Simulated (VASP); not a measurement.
# BP in VASP: single point with PBEsol

Aim: the single point of BP with PBEsol.

Program: VASP 6.6.1. These are calculated values, not measurements. Logs are shortened: lines on timing, memory, paths and dates and some standing lists are left out, and cuts for length are marked.

## (1) The cell of the first run

The cell holds a slab with vacuum, 2 atoms: a = 3.218 Å, b = 3.218 Å, c = 21.400 Å, α = 90.00°, β = 90.00°, γ = 120.00°.

## (2) Single point, PBEsol

INCAR reads:

```
SYSTEM = BP
PREC     = Accurate       ! precision mode
ENCUT    = 420            ! plane-wave cutoff, eV
EDIFF    = 1E-6           ! SCF threshold, eV
ISMEAR   = 0              ! smearing method
SIGMA    = 0.04           ! smearing width, eV
LREAL    = .False.        ! projectors in reciprocal space
LASPH    = .True.         ! aspherical terms in the spheres
NELM     = 120            ! most SCF steps
ALGO     = Normal         ! electronic algorithm
ISIF     = 2              ! what is computed and relaxed
LWAVE    = .False.        ! write WAVECAR
LCHARG   = .False.        ! write CHGCAR
LDIPOL   = .True.       
IDIPOL   = 3            
DIPOL    = 0.5 0.5 0.658
GGA      = PS             ! functional
NBANDS   = 11             ! bands
GGA_COMPAT= .False.      
NELMDL   = -8
```

KPOINTS reads:

```
regular mesh
0
Gamma
  12 12 1
  0 0 0
```

POSCAR reads:

```
BP
1.0
    3.2175800203      0.0000000000      0.0000000000
   -1.6087900101      2.7865060363      0.0000000000
    0.0000000000      0.0000000000     21.4000000000
B P
1 1
Direct
    0.3333333333      0.6666666667      0.6585048832
    0.0000000000      0.0000000000      0.6581721378
```

Potentials or basis: VASP PAW PBE potentials, release 64 (B, P).

Launch:

```
$ cat potpaw_PBE.64/B/POTCAR potpaw_PBE.64/P/POTCAR > POTCAR
$ mpirun -np 1 vasp_std > vasp.out
```

OUTCAR:

```text
SYSTEM = BP
   PREC = Accurate
   ENCUT = 420
   EDIFF = 1E-6
   ISMEAR = 0
   LREAL = .False.
   LASPH = .True.
   NELM = 120
   ISIF = 2
   GGA = PS
   NELMDL = -8

 ion  position               nearest neighbor table
   1  0.333  0.667  0.659-   2 1.86   2 1.86   2 1.86
   2  0.000  0.000  0.658-   1 1.86   1 1.86   1 1.86

  LATTYP: Found a hexagonal cell.
 ALAT       =     3.2175800203
 C/A-ratio  =     6.6509612395

  Lattice vectors:

 A1 = (   3.2175800203,   0.0000000000,   0.0000000000)
 A2 = (  -1.6087900101,   2.7865060363,   0.0000000000)
 A3 = (   0.0000000000,   0.0000000000,  21.4000000000)

Analysis of symmetry for initial positions (statically):
=====================================================================
 Subroutine PRICEL returns:
 Original cell was already a primitive cell.

 Routine SETGRP: Setting up the symmetry group for a
 hexagonal supercell.

 Subroutine GETGRP returns: Found  6 space group operations
 (whereof  6 operations were pure point group operations)
 out of a pool of 24 trial point group operations.

The static configuration has the point symmetry C_3v.

Analysis of symmetry for dynamics (positions and initial velocities):
=====================================================================
 Subroutine PRICEL returns:
 Original cell was already a primitive cell.

 Routine SETGRP: Setting up the symmetry group for a
 hexagonal supercell.

 Subroutine GETGRP returns: Found  6 space group operations
 (whereof  6 operations were pure point group operations)
 out of a pool of 24 trial point group operations.

The dynamic configuration has the point symmetry C_3v.

 Subroutine INISYM returns: Found  6 space group operations
 (whereof  6 operations are pure point group operations),
 and found     1 'primitive' translations

----------------------------------------------------------------------------------------

                                     Primitive cell

  volume of cell :     191.8683

  direct lattice vectors                    reciprocal lattice vectors
     3.217580020  0.000000000  0.000000000     0.310792581  0.179436180  0.000000000
    -1.608790010  2.786506036  0.000000000     0.000000000  0.358872361  0.000000000
     0.000000000  0.000000000 21.400000000     0.000000000  0.000000000  0.046728972

  length of vectors
     3.217580020  3.217580020 21.400000000     0.358872361  0.358872361  0.046728972

  position of ions in fractional coordinates (direct lattice)
     0.333333333  0.666666667  0.658504883
     0.000000000  0.000000000  0.658172138

  ion indices of the primitive-cell ions
   primitive index   ion index
                 1           1
                 2           2

----------------------------------------------------------------------------------------

 KPOINTS: regular mesh

Automatic generation of k-mesh.
 Grid dimensions read from file:
 generate k-points for:   12   12    1

 Generating k-lattice:

  Cartesian coordinates                     Fractional coordinates (reciprocal lattice)
     0.025899382  0.014953015  0.000000000     0.083333333  0.000000000  0.000000000
     0.000000000  0.029906030  0.000000000     0.000000000  0.083333333  0.000000000
     0.000000000  0.000000000  0.046728972     0.000000000  0.000000000  1.000000000

  Length of vectors
     0.029906030  0.029906030  0.046728972

  Shift w.r.t. Gamma in fractional coordinates (k-lattice)
     0.000000000  0.000000000  0.000000000

 Subroutine IBZKPT returns following result:
 ===========================================

 Found     19 irreducible k-points:

 Following reciprocal coordinates:
            Coordinates               Weight
  0.000000  0.000000  0.000000      1.000000
  0.083333 -0.000000  0.000000      6.000000
  0.166667 -0.000000  0.000000      6.000000
  0.250000 -0.000000  0.000000      6.000000
  0.333333 -0.000000  0.000000      6.000000
  0.416667 -0.000000  0.000000      6.000000
[... 11 lines left out ...]
  0.333333  0.250000  0.000000     12.000000
  0.333333  0.333333  0.000000      2.000000
   k-points           NKPTS =     19   k-points in BZ     NKDIM =     19   number of bands    NBANDS=     11
   number of dos      NEDOS =    301   number of ions     NIONS =      2
   total plane-waves  NPLWV =  82944
   dimension x,y,z NGX =    24 NGY =   24 NGZ =  144
   dimension x,y,z NGXF=    48 NGYF=   48 NGZF=  288
   ions per type =               1   1
   NGX,Y,Z   is equivalent  to a cutoff of  12.40, 12.40, 11.19 a.u.
   NGXF,Y,Z  is equivalent  to a cutoff of  24.80, 24.80, 22.37 a.u.
 SYSTEM =  BP
   PREC   = accura    normal or accurate (medium, high low for compatibility)
   ISTART =      0    job   : 0-new  1-cont  2-samecut
   ICHARG =      2    charge: 1-file 2-atom 10-const
   ISPIN  =      1    spin polarized calculation?
   LNONCOLLINEAR =      F non collinear calculations
   LSORBIT =      F    spin-orbit coupling
   LASPH  =      T    aspherical Exc in radial PAW
   ENCUT  =  420.0 eV  30.87 Ry    5.56 a.u.   5.38  5.38 35.76*2*pi/ulx,y,z
   NELM   =    120;   NELMIN=  2; NELMDL= -8     # of ELM steps
   EDIFF  = 0.1E-05   stopping-criterion for ELM
   LREAL  =      F    real-space projection
   EDIFFG = 0.1E-04   stopping-criterion for IOM
   NSW    =      0    number of steps for IOM
   IBRION =     -1    ionic relax: 0-MD 1-quasi-New 2-CG
   NFREE  =      0    steps in history (QN), initial steepest desc. (CG)
   ISIF   =      2    stress and relaxation
   ISYM   =      2    0-nonsym 1-usesym 2-fastsym
   POTIM  = 0.5000    time-step for ionic-motion
   TEBEG  =    0.0;   TEEND  =   0.0 temperature during run
   PSTRESS=    0.0 pullay stress
   NELECT =       8.0000    total number of electrons
   NUPDOWN=      -1.0000    fix difference up-down
   EMIN   =  10.00;   EMAX   =-10.00  energy-range for DOS
   EFERMI =   0.00;   METHOD = LEGACY
   ISMEAR =     0;   SIGMA  =   0.04  broadening in eV -4-tet -1-fermi 0-gaus
   EFERMI_NEDOS =   21; number of points for ismear=-14 and -15
   IALGO  =     38    algorithm
   IMIX   =      4    mixing-type and parameters
     AMIX     =   0.40;   BMIX     =  1.00
     AMIX_MAG =   1.60;   BMIX_MAG =  1.00
  volume/ion in A,a.u.               =      95.93       647.40
  Fermi-wavevector in a.u.,A,eV,Ry     =   0.567680  1.072760  4.384625  0.322261
  Thomas-Fermi vector in A             =   1.606593
   LORBIT       =      0    0 simple, 1 ext, 2 COOP (PROOUT), +10 PAW based schemes
   GGA     = PS    functional components
   LHFCALC =     F    Hartree Fock is set to
   AEXX    =    0.0000 exact exchange contribution
   IVDW    =     0    specifies the selected vdW correction
   LEPSILON=     F    determine dielectric tensor
   LRPA    =     F    only Hartree local field effects (RPA)
 non-spin polarized calculation
 Gauss-broadening in eV      SIGMA  =   0.04
  energy-cutoff  :      420.00
  volume of cell :      191.87
 maximum number of plane-waves:      3815
 NGX is ok and might be reduce to    24
   NGX = 11   NGY = 11   NGZ = 71

 dipolmoment           0.000000      0.000000     -0.000000 electrons x Angstroem

 number of electron       8.0000000 magnetization

 dipolmoment           0.000000      0.000000      0.000165 electrons x Angstroem

 Free energy of the ion-electron system (eV)
  ---------------------------------------------------
  ext. energy  EPLUGINS =         0.00000000
  ---------------------------------------------------
  free energy    TOTEN  =       -12.70846581 eV

  energy without entropy =      -12.70846581  energy(sigma->0) =      -12.70846581

 E-fermi :  -3.5019     XC(G=0):  -2.0127

 val. band max:       -3.6896295371   @ k =   0.3333   0.3333   0.0000
 cond. band min:      -2.8028149165   @ k =   0.3333   0.3333   0.0000
 fundamental gap:      0.8868146206
 Fermi energy:        -3.5019010156

 k-point     1 :       0.0000    0.0000    0.0000
  band No.  band energies     occupation
      1     -17.3296      2.00000
      2      -7.8347      2.00000
      3      -5.3067      2.00000
      4      -5.3067      2.00000
      5       0.1744      0.00000
      6       0.9395      0.00000
      7       0.9395      0.00000
      8       1.3399      0.00000
      9       1.5445      0.00000
     10       1.9209      0.00000
     11       2.4510      0.00000

 k-point     2 :       0.0833   -0.0000    0.0000
  band No.  band energies     occupation
      1     -17.2243      2.00000
      2      -7.7203      2.00000
      3      -5.8454      2.00000
      4      -5.5128      2.00000
      5       0.2860      0.00000
      6       0.7547      0.00000
      7       1.3714      0.00000
      8       1.4716      0.00000
      9       1.6889      0.00000
     10       2.4077      0.00000
     11       2.5829      0.00000

 k-point     3 :       0.1667   -0.0000    0.0000
  band No.  band energies     occupation
      1     -16.9112      2.00000
      2      -7.3798      2.00000
      3      -7.1110      2.00000
      4      -5.9878      2.00000
      5       0.2447      0.00000
      6       0.7532      0.00000
      7       1.8636      0.00000
      8       2.0945      0.00000
      9       2.5186      0.00000
     10       2.9373      0.00000
     11       3.0719      0.00000
[... 197 lines left out ...]
 k-point    18 :       0.3333    0.2500    0.0000
  band No.  band energies     occupation
      1     -14.1620      2.00000
      2     -11.4781      2.00000
      3      -9.5220      2.00000
      4      -4.1840      2.00000
      5      -2.3485      0.00000
      6       2.7518      0.00000
      7       2.9917      0.00000
      8       4.3538      0.00000
      9       5.4177      0.00000
     10       6.3568      0.00000
     11       6.5110      0.00000

 k-point    19 :       0.3333    0.3333    0.0000
  band No.  band energies     occupation
      1     -13.9085      2.00000
      2     -11.5410      2.00000
      3      -9.9570      2.00000
      4      -3.6896      2.00000
      5      -2.8028      0.00000
      6       2.6308      0.00000
      7       3.6150      0.00000
      8       4.7300      0.00000
      9       5.8766      0.00000
     10       6.9883      0.00000
     11       7.0812      0.00000

------------------------ aborting loop because EDIFF is reached ----------------------------------------

 vacuum level on the upper side and lower side of the slab       (xc-potential included)        -0.114        -0.112

  FORCE on cell =-STRESS in cart. coord.  units (eV):
  Direction    XX          YY          ZZ          XY          YZ          ZX
  --------------------------------------------------------------------------------------
  -------------------------------------------------------------------------------------
  Total       -0.5347962     -0.5347962     -0.0043748     -0.0000000      0.0000000      0.0000000
  in kB       -4.4657639     -4.4657639     -0.0365313     -0.0000000      0.0000000      0.0000000
  external PRESSURE =      -2.9893530 kB  Pullay stress =       0.0000000 kB

 VOLUME and BASIS-vectors are now :
 -----------------------------------------------------------------------------
  energy-cutoff  :      420.00
  volume of cell :      191.87
      direct lattice vectors                 reciprocal lattice vectors
     3.217580020  0.000000000  0.000000000     0.310792581  0.179436180  0.000000000
    -1.608790010  2.786506036  0.000000000     0.000000000  0.358872361  0.000000000
     0.000000000  0.000000000 21.400000000     0.000000000  0.000000000  0.046728972

 POSITION                                       TOTAL-FORCE (eV/Angst)
 -----------------------------------------------------------------------------------
     -0.00000      1.85767     14.09200        -0.000000      0.000000     -0.019676
      0.00000      0.00000     14.08488         0.000000     -0.000000      0.019676
 -----------------------------------------------------------------------------------
    total drift:                                0.000000     -0.000000     -0.000017

  FREE ENERGIE OF THE ION-ELECTRON SYSTEM (eV)
  ---------------------------------------------------
  free  energy   TOTEN  =       -12.7084658074 eV

  energy  without entropy=      -12.7084658074  energy(sigma->0) =      -12.70846581

 vacuum level on the upper side and lower side of the slab         1.372         1.370
```

It took 39 s on 1 thread of Intel Xeon Platinum 8259CL at 2.50GHz (Skylake/Cascade Lake), shared host; peak memory 0.26 GiB.

Results:

* Free energy: -12.7085 eV
* Largest force: 0.020 eV/Å
* Band gap on the k mesh: 0.89 eV

Forces on the atoms (eV/Å):
```
B    0.000  0.000 -0.020
P    0.000  0.000  0.020
```

Levels at points of the mesh, in eV from the valence-band top:
```csv
k point,band 2,band 3,band 4,band 5,band 6,band 7
"(0.00, 0.00, 0.00)",-4.15,-1.62,-1.62,3.86,4.63,4.63
"(0.50, 0.00, 0.00)",-8.29,-3.61,-1.05,1.45,2.79,7.90
```

Caveat: the PAW data sets were made with another functional, which shifts forces and pressure a little.
